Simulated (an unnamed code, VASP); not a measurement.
**MoSeS: VASP beside the unnamed code**

```
S Mo Se
1.0
     3.21428    0.00000    0.00000
    -1.60714    2.78365    0.00000
     0.00000    0.00000   24.56000
S Mo Se
1 1 1
Direct
  0.00000 0.00000 0.56568
  0.33333 0.66667 0.62708
  0.00000 0.00000 0.69542
```

Alike in both runs: task single point; functional LDA; k mesh 12 × 12 × 1; occupations gaussian, width 0.04 eV; no spin polarisation.

```csv
,VASP,unnamed code
version,VASP 6.6.1,unnamed code
potentials or method,"VASP PAW LDA potentials, release 64 (S, Mo_sv, Se), cutoff 400 eV","scalar-relativistic, plane waves, PAW"
valence electrons in the cell,26,36
```

```tsv
	VASP	unnamed code	unnamed code less VASP
gap on the k mesh at the Fermi level (eV)	1.62	1.61	-0.008
least direct gap on the mesh (eV)	1.64	1.64	-0.004
rms of the force components (eV/Å)	0.031	0.007	-0.0239
```

The unnamed code warns that its potentials were made for another functional, while VASP's fit it. LDA's correlation is that of Perdew and Zunger in VASP and of Perdew and Wang (1992) in the unnamed code. Atom by atom the forces differ by 0.033 eV/Å (rms over components). VASP's potentials hold 26 valence electrons a cell and the unnamed code's 36, so a difference there can come from the potentials and not from the codes. The unnamed code's warnings: xc potential rough in thin density.

How long it took:

|  | VASP | unnamed code |
| --- | --- | --- |
| wall time | not given | 14 s |
| run on | 1 core | 2 threads |
| processor | Intel Xeon 8259CL | Arm Neoverse N1 |
| launch command | `mpirun -np 1 vasp_std > vasp.out` | `dft run input.yaml --threads 2 --pin off --max-ram 5120MiB --backend cpu --events-out ev --progress --plain --runs-dir out` |

Each time is that of a single run on a host shared with other jobs, which can slow it. A run may also have computed things that aren't shown. The unnamed code was a development build.
